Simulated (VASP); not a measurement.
# BiSbS4 (I-4) in VASP: single point with PBE

Aim: the single point of BiSbS4 with PBE.

Program: VASP 6.6.1. These are calculated values, not measurements. Logs are shortened: lines on timing, memory, paths and dates and some standing lists are left out, and cuts for length are marked.

## Step 1: The cell of the first run

It takes space group I-4 (No. 82, tetragonal). The conventional cell has a = 6.398 Å, b = 6.398 Å, c = 9.804 Å, α = 90.00°, β = 90.00°, γ = 90.00°. Within 3.1 Å of Sb (site symmetry -4) lie 4 S at 2.37 Å. Within 3.6 Å of Bi (site symmetry -4) lie 4 S at 2.74 Å. Within 3.1 Å of S (site symmetry 1) lie 1 Sb at 2.37 Å and 1 Bi at 2.74 Å.

## Step 2: Single point, PBE

Input file INCAR:

```
PREC = Accurate
ENCUT = 500
EDIFF = 1E-6
ISMEAR = 0
SIGMA = 0.1
LREAL = False
LASPH = True
NELM = 120
ALGO = Normal
ISIF = 2
LWAVE = False
LCHARG = True
GGA = PE
LELF = True
LVHAR = True
NBANDS = 31
GGA_COMPAT = False
```

Input file KPOINTS:

```
regular mesh
0
Gamma
  4 4 4
```

Input file POSCAR:

```
BiSbS4
1.0
   -3.1992470283      3.1992470283      4.9018141200
    3.1992470283     -3.1992470283      4.9018141200
    3.1992470283      3.1992470283     -4.9018141200
Sb Bi S
1 1 4
Direct
    0.0000000000      0.0000000000      0.0000000000
    0.2500000000      0.7500000000      0.5000000000
    0.0689093677      0.1113580407      0.4400384620
    0.6713195787      0.6288709057      0.5599615380
    0.3711290943      0.9310906323      0.0424486730
    0.8886419593      0.3286804213      0.9575513270
```

Potentials or basis: VASP PAW PBE potentials, release 64 (Sb, Bi_d, S).

On the command line:

```sh
> cat potpaw_PBE.64/Sb/POTCAR potpaw_PBE.64/Bi_d/POTCAR potpaw_PBE.64/S/POTCAR > POTCAR
> mpirun -np 1 vasp_std > vasp.out
```

OUTCAR:

```text
PREC = Accurate
   ENCUT = 500
   EDIFF = 1E-6
   ISMEAR = 0
   LREAL = False
   LASPH = True
   NELM = 120
   ISIF = 2
   GGA = PE

 ion  position               nearest neighbor table
   1  0.000  0.000  0.000-   3 2.37   4 2.37   6 2.37   5 2.37
   2  0.250  0.750  0.500-   3 2.74   4 2.74   6 2.74   5 2.74
   3  0.069  0.111  0.440-   1 2.37   2 2.74
   4  0.671  0.629  0.560-   1 2.37   2 2.74
   5  0.371  0.931  0.042-   1 2.37   2 2.74
   6  0.889  0.329  0.958-   1 2.37   2 2.74

  LATTYP: Found a body centered tetragonal cell.
 ALAT       =     6.3984940566
 C/A-ratio  =     1.5321774395

  Lattice vectors:

 A1 = (  -3.1992470283,   3.1992470283,   4.9018141200)
 A2 = (   3.1992470283,  -3.1992470283,   4.9018141200)
 A3 = (   3.1992470283,   3.1992470283,  -4.9018141200)

Analysis of symmetry for initial positions (statically):
=====================================================================
 Subroutine PRICEL returns:
 Original cell was already a primitive cell.

 Routine SETGRP: Setting up the symmetry group for a
 body centered tetragonal supercell.

 Subroutine GETGRP returns: Found  4 space group operations
 (whereof  4 operations were pure point group operations)
 out of a pool of 16 trial point group operations.

The static configuration has the point symmetry S_4 .

Analysis of symmetry for dynamics (positions and initial velocities):
=====================================================================
 Subroutine PRICEL returns:
 Original cell was already a primitive cell.

 Routine SETGRP: Setting up the symmetry group for a
 body centered tetragonal supercell.

 Subroutine GETGRP returns: Found  4 space group operations
 (whereof  4 operations were pure point group operations)
 out of a pool of 16 trial point group operations.

The dynamic configuration has the point symmetry S_4 .

 Subroutine INISYM returns: Found  4 space group operations
 (whereof  4 operations are pure point group operations),
 and found     1 'primitive' translations

----------------------------------------------------------------------------------------

                                     Primitive cell

  volume of cell :     200.6838

  direct lattice vectors                    reciprocal lattice vectors
    -3.199247028  3.199247028  4.901814120     0.000000000  0.156286775  0.102003052
     3.199247028 -3.199247028  4.901814120     0.156286775  0.000000000  0.102003052
     3.199247028  3.199247028 -4.901814120     0.156286775  0.156286775  0.000000000

  length of vectors
     6.670692975  6.670692975  6.670692975     0.186628451  0.186628451  0.221022877

  position of ions in fractional coordinates (direct lattice)
     0.000000000  0.000000000  0.000000000
     0.250000000  0.750000000  0.500000000
     0.068909368  0.111358041  0.440038462
     0.671319579  0.628870906  0.559961538
     0.371129094  0.931090632  0.042448673
     0.888641959  0.328680421  0.957551327

  ion indices of the primitive-cell ions
   primitive index   ion index
                 1           1
                 2           2
                 3           3
                 4           4
                 5           5
                 6           6

----------------------------------------------------------------------------------------

 KPOINTS: regular mesh

Automatic generation of k-mesh.
 Grid dimensions read from file:
 generate k-points for:    4    4    4

 Generating k-lattice:

  Cartesian coordinates                     Fractional coordinates (reciprocal lattice)
     0.000000000  0.039071694  0.025500763     0.250000000 -0.000000000  0.000000000
     0.039071694  0.000000000  0.025500763    -0.000000000  0.250000000  0.000000000
     0.039071694  0.039071694  0.000000000     0.000000000  0.000000000  0.250000000

  Length of vectors
     0.046657113  0.046657113  0.055255719

  Shift w.r.t. Gamma in fractional coordinates (k-lattice)
     0.000000000  0.000000000  0.000000000

 Subroutine IBZKPT returns following result:
 ===========================================

 Found     14 irreducible k-points:

 Following reciprocal coordinates:
            Coordinates               Weight
  0.000000  0.000000  0.000000      1.000000
  0.250000  0.000000 -0.000000      8.000000
  0.500000  0.000000 -0.000000      4.000000
  0.250000  0.250000 -0.000000      8.000000
  0.500000  0.250000  0.000000      8.000000
 -0.250000  0.500000 -0.000000      8.000000
 -0.250000  0.250000  0.000000      4.000000
  0.500000  0.500000 -0.000000      2.000000
  0.250000  0.250000  0.250000      2.000000
 -0.250000  0.250000  0.250000      4.000000
  0.500000  0.500000  0.250000      4.000000
 -0.250000  0.500000  0.250000      8.000000
 -0.250000 -0.250000  0.250000      2.000000
  0.500000  0.500000  0.500000      1.000000
   k-points           NKPTS =     14   k-points in BZ     NKDIM =     14   number of bands    NBANDS=     31
   number of dos      NEDOS =    301   number of ions     NIONS =      6
   total plane-waves  NPLWV = 125000
   dimension x,y,z NGX =    50 NGY =   50 NGZ =   50
   dimension x,y,z NGXF=   100 NGYF=  100 NGZF=  100
   ions per type =               1   1   4
   NGX,Y,Z   is equivalent  to a cutoff of  12.46, 12.46, 12.46 a.u.
   NGXF,Y,Z  is equivalent  to a cutoff of  24.92, 24.92, 24.92 a.u.
 SYSTEM =  unknown system
   PREC   = accura    normal or accurate (medium, high low for compatibility)
   ISTART =      0    job   : 0-new  1-cont  2-samecut
   ICHARG =      2    charge: 1-file 2-atom 10-const
   ISPIN  =      1    spin polarized calculation?
   LNONCOLLINEAR =      F non collinear calculations
   LSORBIT =      F    spin-orbit coupling
   LASPH  =      T    aspherical Exc in radial PAW
   ENCUT  =  500.0 eV  36.75 Ry    6.06 a.u.  12.16 12.16 12.16*2*pi/ulx,y,z
   NELM   =    120;   NELMIN=  2; NELMDL= -5     # of ELM steps
   EDIFF  = 0.1E-05   stopping-criterion for ELM
   LREAL  =      F    real-space projection
   EDIFFG = 0.1E-04   stopping-criterion for IOM
   NSW    =      0    number of steps for IOM
   IBRION =     -1    ionic relax: 0-MD 1-quasi-New 2-CG
   NFREE  =      0    steps in history (QN), initial steepest desc. (CG)
   ISIF   =      2    stress and relaxation
   ISYM   =      2    0-nonsym 1-usesym 2-fastsym
   POTIM  = 0.5000    time-step for ionic-motion
   TEBEG  =    0.0;   TEEND  =   0.0 temperature during run
   PSTRESS=    0.0 pullay stress
   NELECT =      44.0000    total number of electrons
   NUPDOWN=      -1.0000    fix difference up-down
   EMIN   =  10.00;   EMAX   =-10.00  energy-range for DOS
   EFERMI =   0.00;   METHOD = LEGACY
   ISMEAR =     0;   SIGMA  =   0.10  broadening in eV -4-tet -1-fermi 0-gaus
   EFERMI_NEDOS =   21; number of points for ismear=-14 and -15
   IALGO  =     38    algorithm
   IMIX   =      4    mixing-type and parameters
     AMIX     =   0.40;   BMIX     =  1.00
     AMIX_MAG =   1.60;   BMIX_MAG =  1.00
  volume/ion in A,a.u.               =      33.45       225.71
  Fermi-wavevector in a.u.,A,eV,Ry     =   0.987162  1.865465 13.258715  0.974488
  Thomas-Fermi vector in A             =   2.118595
   LORBIT       =      0    0 simple, 1 ext, 2 COOP (PROOUT), +10 PAW based schemes
   GGA     = PE    functional components
   LHFCALC =     F    Hartree Fock is set to
   AEXX    =    0.0000 exact exchange contribution
   IVDW    =     0    specifies the selected vdW correction
   LEPSILON=     F    determine dielectric tensor
   LRPA    =     F    only Hartree local field effects (RPA)
 non-spin polarized calculation
 Gauss-broadening in eV      SIGMA  =   0.10
  energy-cutoff  :      500.00
  volume of cell :      200.68
 maximum number of plane-waves:      5108
 NGX is ok and might be reduce to    50

 number of electron      44.0000004 magnetization

 Free energy of the ion-electron system (eV)
  ---------------------------------------------------
  ext. energy  EPLUGINS =         0.00000000
  ---------------------------------------------------
  free energy    TOTEN  =       -24.73621312 eV

  energy without entropy =      -24.73621312  energy(sigma->0) =      -24.73621312

 E-fermi :   2.3859     XC(G=0):  -7.8185

 val. band max:        1.8642191788   @ k =  -0.2500   0.2500   0.0000
 cond. band min:       3.2631927349   @ k =   0.5000   0.5000   0.5000
 fundamental gap:      1.3989735562
 Fermi energy:         2.3858813080

 k-point     1 :       0.0000    0.0000    0.0000
  band No.  band energies     occupation
      1     -20.9375      2.00000
      2     -20.9334      2.00000
      3     -20.9334      2.00000
      4     -20.9089      2.00000
      5     -20.8829      2.00000
      6     -11.8987      2.00000
[... 23 lines left out ...]
     30       7.7525      0.00000
     31       9.0778      0.00000

 k-point     2 :       0.2500    0.0000   -0.0000
  band No.  band energies     occupation
      1     -20.9375      2.00000
      2     -20.9334      2.00000
      3     -20.9334      2.00000
      4     -20.9089      2.00000
      5     -20.8829      2.00000
      6     -11.7704      2.00000
[... 23 lines left out ...]
     30       8.1756      0.00000
     31       9.1203      0.00000

 k-point     3 :       0.5000    0.0000   -0.0000
  band No.  band energies     occupation
      1     -20.9375      2.00000
      2     -20.9334      2.00000
      3     -20.9333      2.00000
      4     -20.9089      2.00000
      5     -20.8828      2.00000
      6     -11.5946      2.00000
[... 23 lines left out ...]
     30       8.8369      0.00000
     31       9.0624      0.00000

 k-point     4 :       0.2500    0.2500   -0.0000
  band No.  band energies     occupation
      1     -20.9375      2.00000
      2     -20.9334      2.00000
      3     -20.9333      2.00000
      4     -20.9089      2.00000
      5     -20.8828      2.00000
      6     -11.6029      2.00000
[... 295 lines left out ...]
     30       8.5437      0.00000
     31       8.7548      0.00000

 k-point    13 :      -0.2500   -0.2500    0.2500
  band No.  band energies     occupation
      1     -20.9376      2.00000
      2     -20.9333      2.00000
      3     -20.9333      2.00000
      4     -20.9089      2.00000
      5     -20.8829      2.00000
      6     -11.7198      2.00000
[... 23 lines left out ...]
     30       8.1708      0.00000
     31       8.5494      0.00000

 k-point    14 :       0.5000    0.5000    0.5000
  band No.  band energies     occupation
      1     -20.9376      2.00000
      2     -20.9332      2.00000
      3     -20.9332      2.00000
      4     -20.9089      2.00000
      5     -20.8830      2.00000
      6     -11.4099      2.00000
[... 23 lines left out ...]
     30       8.3949      0.00000
     31       8.6274      0.00000

------------------------ aborting loop because EDIFF is reached ----------------------------------------

  FORCE on cell =-STRESS in cart. coord.  units (eV):
  Direction    XX          YY          ZZ          XY          YZ          ZX
  --------------------------------------------------------------------------------------
  -------------------------------------------------------------------------------------
  Total        0.4389615      0.4389615      0.2344895      0.0000000      0.0000000      0.0000000
  in kB        3.5044887      3.5044887      1.8720677      0.0000001      0.0000000      0.0000000
  external PRESSURE =       2.9603484 kB  Pullay stress =       0.0000000 kB

 VOLUME and BASIS-vectors are now :
 -----------------------------------------------------------------------------
  energy-cutoff  :      500.00
  volume of cell :      200.68
      direct lattice vectors                 reciprocal lattice vectors
    -3.199247028  3.199247028  4.901814120     0.000000000  0.156286775  0.102003052
     3.199247028 -3.199247028  4.901814120     0.156286775  0.000000000  0.102003052
     3.199247028  3.199247028 -4.901814120     0.156286775  0.156286775  0.000000000

 POSITION                                       TOTAL-FORCE (eV/Angst)
 -----------------------------------------------------------------------------------
      0.00000      0.00000      0.00000         0.000000      0.000000      0.000000
      3.19925      0.00000      2.45091         0.000000      0.000000      0.000000
      1.54360      1.27199     -1.27335         0.011834     -0.032576      0.036975
      1.65565      1.92726      3.62846        -0.011834      0.032576      0.036975
      1.92726     -1.65565      6.17516         0.032576      0.011834     -0.036975
      1.27199      4.85490      1.27335        -0.032576     -0.011834     -0.036975
 -----------------------------------------------------------------------------------
    total drift:                               -0.000000     -0.000000     -0.000000

  FREE ENERGIE OF THE ION-ELECTRON SYSTEM (eV)
  ---------------------------------------------------
  free  energy   TOTEN  =       -24.7362131214 eV

  energy  without entropy=      -24.7362131214  energy(sigma->0) =      -24.73621312
```

Run time: 93 s. Hardware: 1 thread of Intel Xeon (Emerald Rapids), shared host; peak memory 0.38 GiB.

Results:

```yaml
Free_energy: -24.7362 eV
Pressure: 0.3 GPa
Largest_force: 0.051 eV/Å
Band_gap_on_the_k_mesh: 1.40 eV (least direct gap 1.75 eV)
```

Forces in eV/Å, atoms in the order of the input:
```
Sb   0.000  0.000  0.000
Bi   0.000  0.000  0.000
S    0.012 -0.033  0.037
S   -0.012  0.033  0.037
S    0.033  0.012 -0.037
S   -0.033 -0.012 -0.037
```

Caveat: spin-orbit coupling is left out, which moves the levels of the heavy elements. A k mesh can miss the band edges.
